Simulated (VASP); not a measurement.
# B (Fm-3m) in VASP: a series of runs

Runs on B. Level: LDA. Tasks: single point.

Program: VASP 6.6.1. These are calculated values, not measurements. Logs are shortened: lines on timing, memory, paths and dates and some standing lists are left out, and cuts for length are marked.

## 1. The cell of the first run

It takes space group Fm-3m (No. 225, cubic). Conventional cell: a = 2.835 Å, b = 2.835 Å, c = 2.835 Å, α = 90.00°, β = 90.00°, γ = 90.00°. B (site symmetry m-3m) has 12 B at 2.00 Å within 2.7 Å.

This isn't the form of B at room conditions, which is rhombohedral.

## 2. Single point, LDA

INCAR reads:

```
ALGO     = Normal         # electronic algorithm
EDIFF    = 1E-6           # SCF threshold, eV
ENCUT    = 500            # plane-wave cutoff, eV
GGA      = CA             # functional
GGA_COMPAT= F            
ISIF     = 2              # what is computed and relaxed
ISMEAR   = -1             # smearing method
LASPH    = T              # aspherical terms in the spheres
LCHARG   = F              # write CHGCAR
LREAL    = F              # projectors in reciprocal space
LWAVE    = F              # write WAVECAR
NBANDS   = 8              # bands
NELM     = 120            # most SCF steps
PREC     = Accurate       # precision mode
SIGMA    = 0.08           # smearing width, eV
```

KPOINTS reads:

```
k-points
0
Gamma
  23 23 23
```

POSCAR reads:

```
B
1.0
    0.0000000000      1.4176654091      1.4176654091
    1.4176654091      0.0000000000      1.4176654091
    1.4176654091      1.4176654091      0.0000000000
B
1
Direct
    0.0000000000      0.0000000000      0.0000000000
```

Potentials or basis: VASP PAW LDA potentials, release 64 (B).

The run is started by

```bash
cat potpaw_LDA.64/B/POTCAR > POTCAR
mpirun -np 1 vasp_std > vasp.out
```

OUTCAR:

```text
EDIFF = 1E-6
   ENCUT = 500
   GGA = CA
   ISIF = 2
   ISMEAR = -1
   LASPH = T
   LREAL = F
   NELM = 120
   PREC = Accurate

 ion  position               nearest neighbor table
   1  0.000  0.000  0.000-

  LATTYP: Found a face centered cubic cell.
 ALAT       =     2.8353308182

  Lattice vectors:

 A1 = (   0.0000000000,   1.4176654091,   1.4176654091)
 A2 = (   1.4176654091,   0.0000000000,   1.4176654091)
 A3 = (   1.4176654091,   1.4176654091,   0.0000000000)

Analysis of symmetry for initial positions (statically):
=====================================================================
 Subroutine PRICEL returns:
 Original cell was already a primitive cell.

 Routine SETGRP: Setting up the symmetry group for a
 face centered cubic supercell.

 Subroutine GETGRP returns: Found 48 space group operations
 (whereof 48 operations were pure point group operations)
 out of a pool of 48 trial point group operations.

The static configuration has the point symmetry O_h .

Analysis of symmetry for dynamics (positions and initial velocities):
=====================================================================
 Subroutine PRICEL returns:
 Original cell was already a primitive cell.

 Routine SETGRP: Setting up the symmetry group for a
 face centered cubic supercell.

 Subroutine GETGRP returns: Found 48 space group operations
 (whereof 48 operations were pure point group operations)
 out of a pool of 48 trial point group operations.

The dynamic configuration has the point symmetry O_h .

 Subroutine INISYM returns: Found 48 space group operations
 (whereof 48 operations are pure point group operations),
 and found     1 'primitive' translations

----------------------------------------------------------------------------------------

                                     Primitive cell

  volume of cell :       5.6984

  direct lattice vectors                    reciprocal lattice vectors
     0.000000000  1.417665409  1.417665409    -0.352692530  0.352692530  0.352692530
     1.417665409  0.000000000  1.417665409     0.352692530 -0.352692530  0.352692530
     1.417665409  1.417665409  0.000000000     0.352692530  0.352692530 -0.352692530

  length of vectors
     2.004881648  2.004881648  2.004881648     0.610881382  0.610881382  0.610881382

[... 77 lines left out ...]
   NELM   =    120;   NELMIN=  2; NELMDL= -5     # of ELM steps
   EDIFF  = 0.1E-05   stopping-criterion for ELM
   LREAL  =      F    real-space projection
   EDIFFG = 0.1E-04   stopping-criterion for IOM
   NSW    =      0    number of steps for IOM
   IBRION =     -1    ionic relax: 0-MD 1-quasi-New 2-CG
   NFREE  =      0    steps in history (QN), initial steepest desc. (CG)
   ISIF   =      2    stress and relaxation
   ISYM   =      2    0-nonsym 1-usesym 2-fastsym
   POTIM  = 0.5000    time-step for ionic-motion
   TEBEG  =    0.0;   TEEND  =   0.0 temperature during run
   PSTRESS=    0.0 pullay stress
   NELECT =       3.0000    total number of electrons
   NUPDOWN=      -1.0000    fix difference up-down
   EMIN   =  10.00;   EMAX   =-10.00  energy-range for DOS
   EFERMI =   0.00;   METHOD = LEGACY
   ISMEAR =    -1;   SIGMA  =   0.08  broadening in eV -4-tet -1-fermi 0-gaus
   EFERMI_NEDOS =   21; number of points for ismear=-14 and -15
   IALGO  =     38    algorithm
   IMIX   =      4    mixing-type and parameters
     AMIX     =   0.40;   BMIX     =  1.00
     AMIX_MAG =   1.60;   BMIX_MAG =  1.00
  volume/ion in A,a.u.               =       5.70        38.45
  Fermi-wavevector in a.u.,A,eV,Ry     =   1.321899  2.498026 23.775040  1.747416
  Thomas-Fermi vector in A             =   2.451619
   LORBIT       =      0    0 simple, 1 ext, 2 COOP (PROOUT), +10 PAW based schemes
   GGA     = CA    functional components
   LHFCALC =     F    Hartree Fock is set to
   AEXX    =    0.0000 exact exchange contribution
   IVDW    =     0    specifies the selected vdW correction
   LEPSILON=     F    determine dielectric tensor
   LRPA    =     F    only Hartree local field effects (RPA)
 non-spin polarized calculation
  energy-cutoff  :      500.00
  volume of cell :        5.70
 maximum number of plane-waves:       153
   NGX =  7   NGY =  7   NGZ =  7

 number of electron       3.0000000 magnetization

 Free energy of the ion-electron system (eV)
  ---------------------------------------------------
  ext. energy  EPLUGINS =         0.00000000
  ---------------------------------------------------
  free energy    TOTEN  =        -6.11859619 eV

  energy without entropy =       -6.11460078  energy(sigma->0) =       -6.11659849

 E-fermi :  11.2285     XC(G=0): -13.1679

 val. band max:       11.2129228189   @ k =  -0.4348   0.4348   0.0435
 cond. band min:      11.2768002196   @ k =  -0.3913   0.4348   0.1739
 fundamental gap:      0.0638774008
 Fermi energy:        11.2285183238

 k-point     1 :       0.0000    0.0000    0.0000
  band No.  band energies     occupation
      1      -8.2490      2.00000
      2      27.3231      0.00000
      3      27.3231      0.00000
      4      27.3231      0.00000
      5      44.3791      0.00000
      6      44.3791      0.00000
      7      44.3791      0.00000
      8      48.2296      0.00000
[... 243 lines left out ...]
 k-point    24 :      -0.4783    0.0435    0.0000
  band No.  band energies     occupation
      1       0.9520      2.00000
      2       5.7131      2.00000
      3      24.0181      0.00000
      4      24.1835      0.00000
      5      39.3575      0.00000
      6      41.3853      0.00000
      7      45.6108      0.00000
      8      46.4848      0.00000

 [... further k-points ...]

------------------------ aborting loop because EDIFF is reached ----------------------------------------

  FORCE on cell =-STRESS in cart. coord.  units (eV):
  Direction    XX          YY          ZZ          XY          YZ          ZX
  --------------------------------------------------------------------------------------
  -------------------------------------------------------------------------------------
  Total        0.0173291      0.0173291      0.0173291      0.0000000      0.0000000      0.0000000
  in kB        4.8723168      4.8723168      4.8723168      0.0000000      0.0000000      0.0000000
  external PRESSURE =       4.8723168 kB  Pullay stress =       0.0000000 kB

 VOLUME and BASIS-vectors are now :
 -----------------------------------------------------------------------------
  energy-cutoff  :      500.00
  volume of cell :        5.70
      direct lattice vectors                 reciprocal lattice vectors
     0.000000000  1.417665409  1.417665409    -0.352692530  0.352692530  0.352692530
     1.417665409  0.000000000  1.417665409     0.352692530 -0.352692530  0.352692530
     1.417665409  1.417665409  0.000000000     0.352692530  0.352692530 -0.352692530

 POSITION                                       TOTAL-FORCE (eV/Angst)
 -----------------------------------------------------------------------------------
      0.00000      0.00000      0.00000         0.000000      0.000000      0.000000
 -----------------------------------------------------------------------------------
    total drift:                                0.000000     -0.000000     -0.000000

  FREE ENERGIE OF THE ION-ELECTRON SYSTEM (eV)
  ---------------------------------------------------
  free  energy   TOTEN  =        -6.1185961925 eV

  energy  without entropy=       -6.1146007777  energy(sigma->0) =       -6.11659849
```

OSZICAR:

```text
N       E                     dE             d eps       ncg     rms          rms(c)
DAV:   1    -0.405740832246E+01   -0.40574E+01   -0.15730E+03  6512   0.288E+02
DAV:   2    -0.612634608449E+01   -0.20689E+01   -0.19648E+01  7936   0.347E+01
DAV:   3    -0.612825290526E+01   -0.19068E-02   -0.19064E-02  6384   0.114E+00
DAV:   4    -0.612825296548E+01   -0.60223E-07   -0.59422E-07  8496   0.612E-03
DAV:   5    -0.612825296636E+01   -0.88022E-09   -0.16249E-11  6432   0.179E-05    0.135E+00
DAV:   6    -0.612186265188E+01    0.63903E-02   -0.39470E-04  6760   0.128E-01    0.814E-01
DAV:   7    -0.611859972881E+01    0.32629E-02   -0.74724E-04  6728   0.184E-01    0.252E-02
DAV:   8    -0.611859658217E+01    0.31466E-05   -0.26187E-06  6296   0.154E-02    0.867E-03
DAV:   9    -0.611859619246E+01    0.38971E-06   -0.15272E-07  3592   0.271E-03
   1 F= -.61185962E+01 E0= -.61165985E+01  d E =-.399541E-02
```

Wall time 6.6 s (1 thread of Intel Xeon 8481C, shared host); peak memory 0.11 GiB.

Results:

| Item | Value |
| --- | --- |
| Free energy | -6.1186 eV |
| Pressure | 0.5 GPa |
| Band gap on the k mesh | zero (an odd number of electrons rules out a gap without spin polarisation) |

Caveat: an odd number of electrons without spin polarisation forces a metal; a magnetic or distorted state may lie lower.

## 3. Single point, LDA

This run uses another cell than the first one, of 3.51 Å³/atom.

INCAR reads:

```
SYSTEM = B
  PREC = Accurate
  ENCUT = 500
  EDIFF = 1E-6
  ISMEAR = -1
  SIGMA = 0.08
  LREAL = .False.
  LASPH = .True.
  NELM = 120
  ALGO = Normal
  ISIF = 2
  LWAVE = .False.
  LCHARG = .False.
  NBANDS = 8
  GGA_COMPAT = .False.
```

KPOINTS reads:

```
regular mesh
0
Gamma
  26 26 26
  0 0 0
```

POSCAR reads:

```
B
1.0
    0.0000000000      1.2067754465      1.2067754465
    1.2067754465      0.0000000000      1.2067754465
    1.2067754465      1.2067754465      0.0000000000
B
1
Direct
    0.0000000000      0.0000000000      0.0000000000
```

Potentials or basis: VASP PAW LDA potentials, release 64 (B).

The run is started by

```bash
cat potpaw_LDA.64/B/POTCAR > POTCAR
mpirun -np 1 vasp_std > vasp.out
```

OUTCAR:

```text
SYSTEM = B
   PREC = Accurate
   ENCUT = 500
   EDIFF = 1E-6
   ISMEAR = -1
   LREAL = .False.
   LASPH = .True.
   NELM = 120
   ISIF = 2

 ion  position               nearest neighbor table
   1  0.000  0.000  0.000-

  LATTYP: Found a face centered cubic cell.
 ALAT       =     2.4135508930

  Lattice vectors:

 A1 = (   0.0000000000,   1.2067754465,   1.2067754465)
 A2 = (   1.2067754465,   0.0000000000,   1.2067754465)
 A3 = (   1.2067754465,   1.2067754465,   0.0000000000)

Analysis of symmetry for initial positions (statically):
=====================================================================
 Subroutine PRICEL returns:
 Original cell was already a primitive cell.

 Routine SETGRP: Setting up the symmetry group for a
 face centered cubic supercell.

 Subroutine GETGRP returns: Found 48 space group operations
 (whereof 48 operations were pure point group operations)
 out of a pool of 48 trial point group operations.

The static configuration has the point symmetry O_h .

Analysis of symmetry for dynamics (positions and initial velocities):
=====================================================================
 Subroutine PRICEL returns:
 Original cell was already a primitive cell.

 Routine SETGRP: Setting up the symmetry group for a
 face centered cubic supercell.

 Subroutine GETGRP returns: Found 48 space group operations
 (whereof 48 operations were pure point group operations)
 out of a pool of 48 trial point group operations.

The dynamic configuration has the point symmetry O_h .

 Subroutine INISYM returns: Found 48 space group operations
 (whereof 48 operations are pure point group operations),
 and found     1 'primitive' translations

----------------------------------------------------------------------------------------

                                     Primitive cell

  volume of cell :       3.5149
[... 106 lines left out ...]
     AMIX     =   0.40;   BMIX     =  1.00
     AMIX_MAG =   1.60;   BMIX_MAG =  1.00
  volume/ion in A,a.u.               =       3.51        23.72
  Fermi-wavevector in a.u.,A,eV,Ry     =   1.552907  2.934569 32.810724  2.411520
  Thomas-Fermi vector in A             =   2.657215
   LORBIT       =      0    0 simple, 1 ext, 2 COOP (PROOUT), +10 PAW based schemes
   GGA     = CA    functional components
   LHFCALC =     F    Hartree Fock is set to
   AEXX    =    0.0000 exact exchange contribution
   IVDW    =     0    specifies the selected vdW correction
   LEPSILON=     F    determine dielectric tensor
   LRPA    =     F    only Hartree local field effects (RPA)
 non-spin polarized calculation
  energy-cutoff  :      500.00
  volume of cell :        3.51
 maximum number of plane-waves:        97
   NGX =  7   NGY =  7   NGZ =  7

 number of electron       3.0000000 magnetization

 Free energy of the ion-electron system (eV)
  ---------------------------------------------------
  ext. energy  EPLUGINS =         0.00000000
  ---------------------------------------------------
  free energy    TOTEN  =        -4.54827457 eV

  energy without entropy =       -4.54505724  energy(sigma->0) =       -4.54666590

 E-fermi :  18.3267     XC(G=0): -15.3454

 val. band max:       18.2928195753   @ k =  -0.4231   0.4615   0.0385
 cond. band min:      18.3344488884   @ k =  -0.3846   0.5000   0.1154
 fundamental gap:      0.0416293131
 Fermi energy:        18.3266886109

 k-point     1 :       0.0000    0.0000    0.0000
  band No.  band energies     occupation
      1      -7.4623      2.00000
      2      43.1522      0.00000
      3      43.1522      0.00000
      4      43.1522      0.00000
      5      62.4203      0.00000
      6      62.4203      0.00000
      7      62.4203      0.00000
      8      66.6663      0.00000
[... 243 lines left out ...]
 k-point    24 :       0.3846    0.0385    0.0000
  band No.  band energies     occupation
      1      -0.2161      2.00000
      2      18.0742      1.91828
      3      37.9576      0.00000
      4      39.3388      0.00000
      5      56.4442      0.00000
      6      60.4277      0.00000
      7      64.3115      0.00000
      8      66.9997      0.00000

 [... further k-points ...]

------------------------ aborting loop because EDIFF is reached ----------------------------------------

  FORCE on cell =-STRESS in cart. coord.  units (eV):
  Direction    XX          YY          ZZ          XY          YZ          ZX
  --------------------------------------------------------------------------------------
  -------------------------------------------------------------------------------------
  Total        7.2649022      7.2649022      7.2649022     -0.0000000      0.0000000      0.0000000
  in kB     3311.5473155   3311.5473155   3311.5473155     -0.0000000      0.0000000      0.0000000
  external PRESSURE =    3311.5473155 kB  Pullay stress =       0.0000000 kB

 VOLUME and BASIS-vectors are now :
 -----------------------------------------------------------------------------
  energy-cutoff  :      500.00
  volume of cell :        3.51
      direct lattice vectors                 reciprocal lattice vectors
     0.000000000  1.206775447  1.206775447    -0.414327290  0.414327290  0.414327290
     1.206775447  0.000000000  1.206775447     0.414327290 -0.414327290  0.414327290
     1.206775447  1.206775447  0.000000000     0.414327290  0.414327290 -0.414327290

 POSITION                                       TOTAL-FORCE (eV/Angst)
 -----------------------------------------------------------------------------------
      0.00000      0.00000      0.00000        -0.000000      0.000000     -0.000000
 -----------------------------------------------------------------------------------
    total drift:                               -0.000000     -0.000000     -0.000000

  FREE ENERGIE OF THE ION-ELECTRON SYSTEM (eV)
  ---------------------------------------------------
  free  energy   TOTEN  =        -4.5482745679 eV

  energy  without entropy=       -4.5450572351  energy(sigma->0) =       -4.54666590
```

OSZICAR:

```text
N       E                     dE             d eps       ncg     rms          rms(c)
DAV:   1    -0.277281548117E+01   -0.27728E+01   -0.18618E+03  9648   0.306E+02
DAV:   2    -0.461616784471E+01   -0.18434E+01   -0.17879E+01 10472   0.371E+01
DAV:   3    -0.461684159931E+01   -0.67375E-03   -0.67374E-03  9312   0.730E-01
DAV:   4    -0.461684161087E+01   -0.11555E-07   -0.85984E-08 11208   0.226E-03
DAV:   5    -0.461684160853E+01    0.23421E-08   -0.23028E-12  9280   0.698E-06    0.269E+00
DAV:   6    -0.457015547247E+01    0.46686E-01   -0.32103E-03  9400   0.427E-01    0.163E+00
DAV:   7    -0.454828523656E+01    0.21870E-01   -0.49504E-03  9872   0.528E-01    0.616E-02
DAV:   8    -0.454827569797E+01    0.95386E-05   -0.81424E-06  8440   0.290E-02    0.921E-03
DAV:   9    -0.454827456718E+01    0.11308E-05   -0.82885E-07  9376   0.730E-03    0.142E-03
DAV:  10    -0.454827456786E+01   -0.67791E-09   -0.62992E-10  4144   0.267E-04
   1 F= -.45482746E+01 E0= -.45466659E+01  d E =-.321733E-02
```

stdout:

```text
POSCAR found type information on POSCAR B
 POSCAR found :  1 types and       1 ions
 scaLAPACK will be used
 LDA part: xc-table for (Slater(with rela. corr.)+CA(PZ))
 , standard interpolation
 POSCAR, INCAR and KPOINTS ok, starting setup
 FFT: planning ... GRIDC
 FFT: planning ... GRID_SOFT
 FFT: planning ... GRID
 WAVECAR not read
 entering main loop
```

It took 7.5 s on 1 thread of Intel Xeon 8481C, shared host; peak memory 0.11 GiB.

Results:

```yaml
Free_energy: -4.5483 eV
Pressure: 331.2 GPa
Band_gap_on_the_k_mesh: zero (an odd number of electrons rules out a gap without spin polarisation)
```

Levels at points of the mesh, in eV from the Fermi level:
| k point | band 1 | band 2 | band 3 | band 4 | band 5 |
| --- | --- | --- | --- | --- | --- |
| (0.00, 0.00, 0.00) | -25.79 | 24.83 | 24.83 | 24.83 | 44.09 |
| (0.50, 0.00, 0.00) | -15.37 | -5.61 | 20.12 | 20.12 | 39.25 |
| (0.50, 0.50, 0.00) | -11.08 | 0.98 | 9.00 | 9.00 | 20.35 |

Caveat: the cell stands under pressure; an odd number of electrons without spin polarisation forces a metal; a magnetic or distorted state may lie lower.

The gap in the log of VASP goes by the Fermi energy; the results here count the filled bands.